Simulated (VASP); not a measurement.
Wanted: the native input for a VASP 6.6.1 run.

```yaml
Task: single point
Functional: PBE
Potentials_or_basis: VASP PAW PBE potentials, release 64 (Ru_pv)
Cutoff: 400 eV
k_mesh: 14 × 14 × 8
Occupations: methfessel-paxton, width 0.1574 eV
Spin: no spin polarisation
Dipole_correction: no
k_mesh_for_the_DOS: 21 × 21 × 12
Occupations_for_the_DOS: tetrahedron
Further_INCAR_settings: ALGO = Normal; EDIFF = 1e-06; NBANDS = 21
```

The system is Ru.

```
CELL_PARAMETERS angstrom
1.35557 2.34791 0.00000
-1.35557 2.34791 0.00000
0.00000 0.00000 4.31154
ATOMIC_POSITIONS crystal
Ru 0.33330 0.33340 0.25000
Ru 0.66660 0.66670 0.75000
```

One way to write it, as run:

POSCAR

```
Ru
1.0
    1.3555690000      2.3479110000      0.0000000000
   -1.3555690000      2.3479110000      0.0000000000
    0.0000000000      0.0000000000      4.3115450000
Ru
2
Direct
    0.3333000000      0.3334000000      0.2500000000
    0.6666000000      0.6667000000      0.7500000000
```

INCAR.step1

```
SYSTEM = Ru
ALGO = Normal
EDIFF = 1E-6
ENCUT = 400
GGA = PE
GGA_COMPAT = .FALSE.
ISIF = 2
ISMEAR = 1
LASPH = .TRUE.
LCHARG = .TRUE.
LMAXMIX = 4
LORBIT = 11
LREAL = .FALSE.
LWAVE = .FALSE.
NBANDS = 21
NEDOS = 2001
NELM = 120
PREC = Accurate
SIGMA = 0.1574
```

KPOINTS.step1

```
k-points
0
G
  14 14 8
  0 0 0
```

INCAR.step2

```
SYSTEM = Ru
ALGO = Normal
EDIFF = 1E-6
ENCUT = 400
GGA = PE
GGA_COMPAT = .FALSE.
ICHARG = 11
ISIF = 2
ISMEAR = -5
LASPH = .TRUE.
LCHARG = .FALSE.
LMAXMIX = 4
LORBIT = 10
LREAL = .FALSE.
LWAVE = .FALSE.
NBANDS = 21
NEDOS = 2001
NELM = 120
PREC = Accurate
SIGMA = 0.1574
```

KPOINTS.step2

```
k-points
0
G
  21 21 12
  0 0 0
```

Potentials or basis: VASP PAW PBE potentials, release 64 (Ru_pv).

The run is started by

```sh
$ cat potpaw_PBE.64/Ru_pv/POTCAR > POTCAR
$ cp INCAR.step1 INCAR
$ cp KPOINTS.step1 KPOINTS
$ mpirun -np 1 vasp_std > vasp.out
$ cp INCAR.step2 INCAR
$ cp KPOINTS.step2 KPOINTS
$ mpirun -np 1 vasp_std > vasp.out
```

It gave:

The valence electrons inside the program's atomic spheres are Ru 12.65.

Wall time 4.3 min on 1 thread of Intel Xeon 8481C, with other jobs on the host, peak memory 0.37 GiB.
